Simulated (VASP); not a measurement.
Input of a VASP 6.6.1 run:

File INCAR:

```
SYSTEM = AlAs
ALGO = Normal ; DIPOL = 0.5 0.5 0.382
EDIFF = 1E-6 ; ENCUT = 400
GGA = PE ; GGA_COMPAT = .False.
IDIPOL = 3 ; ISIF = 2
ISMEAR = 0 ; IVDW = 12
LASPH = .True. ; LCHARG = .False.
LDIPOL = .True. ; LREAL = .False.
LWAVE = .False. ; NBANDS = 16
NELM = 120 ; NELMDL = -8
PREC = Accurate ; SIGMA = 0.05
```

Contents of KPOINTS:

```
k-points
0
Gamma
  9 9 1
  0 0 0
```

File POSCAR:

```
AlAs
1.0
    4.0381638309      0.0000000000      0.0000000000
   -2.0190819154      3.4971524622      0.0000000000
    0.0000000000      0.0000000000     18.4172773539
Al As
2 2
Direct
    0.3333333333      0.6666666667      0.2692384212
    0.4444444444      1.8888888889      0.5205588844
    0.6666666667      0.3333333333      0.2443357894
    0.7777777778      1.5555555556      0.4956562526
```

Potentials or basis: VASP PAW PBE potentials, release 64 (Al, As).

Run with:

```console
$ cat potpaw_PBE.64/Al/POTCAR potpaw_PBE.64/As/POTCAR > POTCAR
$ mpirun -np 1 vasp_std > vasp.out
```

Predict the band gap on the k mesh.

0.94 eV (least direct gap 1.20 eV).

What does it give for the dispersion energy per atom?

-0.167 eV.

Estimate the largest force.

0.076 eV/Å.

Forces in eV/Å, atoms in the order of the input:
```
Al   0.000  0.008  0.061
Al   0.000 -0.004 -0.004
As   0.000 -0.038  0.011
As   0.000  0.034 -0.068
```

Caveat: the cell differs from its parent crystal (layers slid over each other).

The PBE+D3(BJ) single point behind this (4 atoms in its input) needed 1.9 min of wall time on one MPI rank of Intel Xeon 8481C. The host was shared, so the time is rough.
